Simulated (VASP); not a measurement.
# Ca2MgN2 in VASP: settings compared, part 3 of 3

VASP 6.6.1. Earlier steps stand in the parts before.

## 5. Single point, PBE

The input, INCAR:

```
SYSTEM = Ca2MgN2
ALGO = Normal
EDIFF = 1E-6
ENCUT = 600
GGA = PE
GGA_COMPAT = .FALSE.
ISIF = 2
ISMEAR = 0
LASPH = .TRUE.
LCHARG = .FALSE.
LREAL = .FALSE.
LWAVE = .FALSE.
NBANDS = 24
NELM = 120
PREC = Accurate
SIGMA = 0.1
```

The input, KPOINTS:

```
k-points
0
G
  6 6 2
  0 0 0
```

The input, POSCAR:

```
Ca2MgN2
1.0
    3.1055337007     -1.7987363718      0.0000000000
    3.1055337007      1.7987363718      0.0000000000
   -0.0119057446      0.0000000000      8.2309665291
Ca Mg N
2 1 2
Direct
    0.6662775000      0.6662775000      0.2755630000
    0.3337225000      0.3337225000      0.7244370000
    0.0000000000      0.0000000000      0.0000000000
    0.6677860000      0.6677860000      0.8416470000
    0.3322140000      0.3322140000      0.1583530000
```

Potentials or basis: VASP PAW PBE potentials, release 64 (Ca_sv, Mg, N).

On the command line:

```bash
$ cat potpaw_PBE.64/Ca_sv/POTCAR potpaw_PBE.64/Mg/POTCAR potpaw_PBE.64/N/POTCAR > POTCAR
$ mpirun -np 1 vasp_std > vasp.out
```

OUTCAR:

```text
SYSTEM = Ca2MgN2
   EDIFF = 1E-6
   ENCUT = 600
   GGA = PE
   ISIF = 2
   ISMEAR = 0
   LASPH = .TRUE.
   LREAL = .FALSE.
   NELM = 120
   PREC = Accurate

 ion  position               nearest neighbor table
   1  0.666  0.666  0.276-   5 2.29   5 2.29   5 2.29   3 3.07   3 3.07   3 3.07
   2  0.334  0.334  0.724-   4 2.29   4 2.29   4 2.29   3 3.07   3 3.07   3 3.07
   3  0.000  0.000  0.000-   4 2.44   5 2.44   4 2.45   4 2.45   5 2.45   5 2.45   2 3.07   1 3.07
                             2 3.07   1 3.07   1 3.07   2 3.07
   4  0.668  0.668  0.842-   2 2.29   2 2.29   2 2.29   3 2.44   3 2.45   3 2.45
   5  0.332  0.332  0.158-   1 2.29   1 2.29   1 2.29   3 2.44   3 2.45   3 2.45

  LATTYP: Found a base centered monoclinic cell.
 ALAT       =     6.2110674014
 B/A-ratio  =     0.5792036233
 C/A-ratio  =     1.3252110479
 COS(beta)  =    -0.0014464561

  Lattice vectors:

 A1 = (   3.1055337007,  -1.7987363718,   0.0000000000)
 A2 = (   3.1055337007,   1.7987363718,   0.0000000000)
 A3 = (  -0.0119057446,   0.0000000000,   8.2309665291)

Analysis of symmetry for initial positions (statically):
=====================================================================
[... 182 lines left out ...]
 cond. band min:       2.3604889564   @ k =   0.1667   0.0000   0.0000
 fundamental gap:      0.0039640955
 Fermi energy:         2.3581979485

 k-point     1 :       0.0000    0.0000    0.0000
  band No.  band energies     occupation
      1     -36.5831      2.00000
      2     -36.5797      2.00000
      3     -17.9270      2.00000
      4     -17.8601      2.00000
      5     -17.4957      2.00000
      6     -17.4953      2.00000
[... 637 lines left out ...]
     23       8.2599      0.00000
     24       8.5789      0.00000

 [... further k-points ...]

------------------------ aborting loop because EDIFF is reached ----------------------------------------

  FORCE on cell =-STRESS in cart. coord.  units (eV):
  Direction    XX          YY          ZZ          XY          YZ          ZX
  --------------------------------------------------------------------------------------
  -------------------------------------------------------------------------------------
  Total       -0.1756735     -0.1910679      0.0126250      0.0000000      0.0000000     -0.0088390
  in kB       -3.0607805     -3.3290000      0.2199677      0.0000000      0.0000000     -0.1540031
  external PRESSURE =      -2.0566043 kB  Pullay stress =       0.0000000 kB

 VOLUME and BASIS-vectors are now :
 -----------------------------------------------------------------------------
  energy-cutoff  :      600.00
  volume of cell :       91.96
      direct lattice vectors                 reciprocal lattice vectors
     3.105533701 -1.798736372  0.000000000     0.161002922 -0.277972919  0.000232884
     3.105533701  1.798736372  0.000000000     0.161002922  0.277972919  0.000232884
    -0.011905745  0.000000000  8.230966529     0.000000000  0.000000000  0.121492415

 POSITION                                       TOTAL-FORCE (eV/Angst)
 -----------------------------------------------------------------------------------
      4.13501      0.00000      2.26815        -0.002986      0.000000     -0.028615
      2.06415      0.00000      5.96282         0.002986      0.000000      0.028615
      0.00000      0.00000      0.00000        -0.000000      0.000000     -0.000000
      4.13764      0.00000      6.92757        -0.003519      0.000000      0.041562
      2.06152      0.00000      1.30340         0.003519      0.000000     -0.041562
 -----------------------------------------------------------------------------------
    total drift:                                0.000000     -0.000000      0.000000

  FREE ENERGIE OF THE ION-ELECTRON SYSTEM (eV)
  ---------------------------------------------------
  free  energy   TOTEN  =       -24.6459282563 eV

  energy  without entropy=      -24.6287744512  energy(sigma->0) =      -24.63735135
```

OSZICAR:

```text
N       E                     dE             d eps       ncg     rms          rms(c)
DAV:   1     0.302071247507E+03    0.30207E+03   -0.16772E+04  1264   0.139E+03
DAV:   2    -0.375180103314E+01   -0.30582E+03   -0.28998E+03  1408   0.373E+02
DAV:   3    -0.318237358980E+02   -0.28072E+02   -0.27703E+02  2152   0.987E+01
DAV:   4    -0.330209360578E+02   -0.11972E+01   -0.11946E+01  1808   0.187E+01
DAV:   5    -0.330689665231E+02   -0.48030E-01   -0.48028E-01  1840   0.306E+00    0.144E+01
DAV:   6    -0.254945910301E+02    0.75744E+01   -0.36997E+01  1480   0.301E+01    0.726E+00
DAV:   7    -0.249569851759E+02    0.53761E+00   -0.42924E+00  1584   0.121E+01    0.319E+00
DAV:   8    -0.246622066950E+02    0.29478E+00   -0.55163E-01  1448   0.464E+00    0.122E+00
DAV:   9    -0.246470434104E+02    0.15163E-01   -0.11765E-01  1864   0.225E+00    0.463E-01
DAV:  10    -0.246472328713E+02   -0.18946E-03   -0.25493E-02  1816   0.101E+00    0.271E-01
DAV:  11    -0.246468438157E+02    0.38906E-03   -0.67093E-03  1680   0.482E-01    0.160E-01
DAV:  12    -0.246461038037E+02    0.74001E-03   -0.65436E-04  1528   0.220E-01    0.708E-02
DAV:  13    -0.246459256370E+02    0.17817E-03   -0.36357E-04  1640   0.957E-02    0.119E-02
DAV:  14    -0.246459304554E+02   -0.48184E-05   -0.46553E-05  1848   0.487E-02    0.908E-03
DAV:  15    -0.246459282454E+02    0.22100E-05   -0.63544E-06  1472   0.163E-02    0.200E-03
DAV:  16    -0.246459282563E+02   -0.10885E-07   -0.56768E-07   912   0.508E-03
   1 F= -.24645928E+02 E0= -.24637351E+02  d E =-.171538E-01
```

Wall time 80 s (1 thread of Intel Xeon Platinum 8259CL at 2.50GHz (Skylake/Cascade Lake), shared host); peak memory 0.28 GiB.

Results:

```
Free energy            : -24.6459 eV
Pressure               : -0.2 GPa
Largest force          : 0.042 eV/Å
Band gap on the k mesh : zero (bands 16 and 17 overlap by 0.48 eV)
```

Forces on the atoms (eV/Å):
```
Ca  -0.003  0.000 -0.029
Ca   0.003  0.000  0.029
Mg   0.000  0.000  0.000
N   -0.004  0.000  0.042
N    0.004  0.000 -0.042
```

Caveat: the k points lie up to 0.38 Å⁻¹ apart; semilocal functionals underestimate gaps, and a narrow one can read as zero.

## 6. Summary

```tsv
task	level	spin	cell	k mesh	smearing	gap on the mesh (eV)	pressure (GPa)	largest force (eV/Å)
single point	PBE	off	as given, atomic positions A	4 × 4 × 1, shifted	fermi-dirac 0.25852 eV	0.02	0.0	0.28
relaxation of cell and atoms	BLYP	off	relaxed, atomic positions A	2 × 2 × 1	gaussian 0.1 eV	none	0.0	0.01
single point	PBE	collinear	as given, atomic positions B	2 × 2 × 1	gaussian 0.1 eV	none	-0.9	0.41
single point	PBE	off	as given, atomic positions A	6 × 6 × 2	gaussian 0.1 eV	none	-0.2	0.04
```

Alike in all rows: potentials or basis VASP PAW PBE potentials, release 64 (Ca_sv, Mg, N); cutoff (eV) 600.

Caveats: all runs use coarse meshes; semilocal functionals underestimate gaps, and a narrow one can read as zero (at least some runs); the smearing spreads over this small gap (at least some runs); so wide a smearing shifts energies and pressures (at least some runs); a shifted mesh leaves out Γ, where band edges can lie (at least some runs); the PAW data sets were made with another functional, which shifts forces and pressure a little (at least some runs); a moment this small can come from the mesh or the smearing (at least some runs).

Total energies depend on the potentials used, so only differences within one code and one set of settings carry meaning.

The gap in the log of VASP goes by the Fermi energy; the results here count the filled bands.